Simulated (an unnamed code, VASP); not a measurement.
## Ti4B in VASP and in the unnamed code

```
CELL_PARAMETERS angstrom
-2.70086 2.70086 2.70086
2.70086 -2.70086 2.70086
2.70086 2.70086 -2.70086
ATOMIC_POSITIONS crystal
Ti 0.50000 0.50000 0.50000
Ti 0.00000 0.00000 0.50000
Ti 0.00000 0.50000 0.00000
Ti 0.50000 0.00000 0.00000
B 0.00000 0.00000 0.00000
```

Alike in both runs: task relaxation of cell and atoms; functional PBE; k mesh 10 × 10 × 10; occupations gaussian, width 0.1 eV; no spin polarisation.

```csv
,VASP,unnamed code
version,VASP 6.6.1,unnamed code
potentials or method,"VASP PAW PBE potentials, release 64 (Ti_sv, B)","scalar-relativistic, plane waves, PAW"
plane-wave cutoff (eV),600,420
valence electrons in the cell,51,51
```

|  | VASP | unnamed code | unnamed code less VASP |
| --- | --- | --- | --- |
| gap on the k mesh at the Fermi level, each at its own relaxed structure (eV) | none | none | - |
| relaxed volume (Å³/atom) | 15.80 | 15.80 | +0.007 |
| relaxed length of the cell vector where the two differ most in proportion (Å) | 4.682 | 4.682 | +0.0007 |

A gap of «none» marks a metal or a gap that the smearing closes.

Run times:

- unnamed code: 25 s of wall time on 1 thread of an Intel Xeon at 2.7 GHz, started by `dft run input.yaml --threads 1 --pin off --max-ram 2560MiB --backend cpu --events-out ev --progress --plain --runs-dir out`.

Each time is that of a single run on a host shared with other jobs, which can slow it. The unnamed code's time covers its whole relaxation, of 3 steps. The unnamed code was a development build. These times show the scale of the cost.
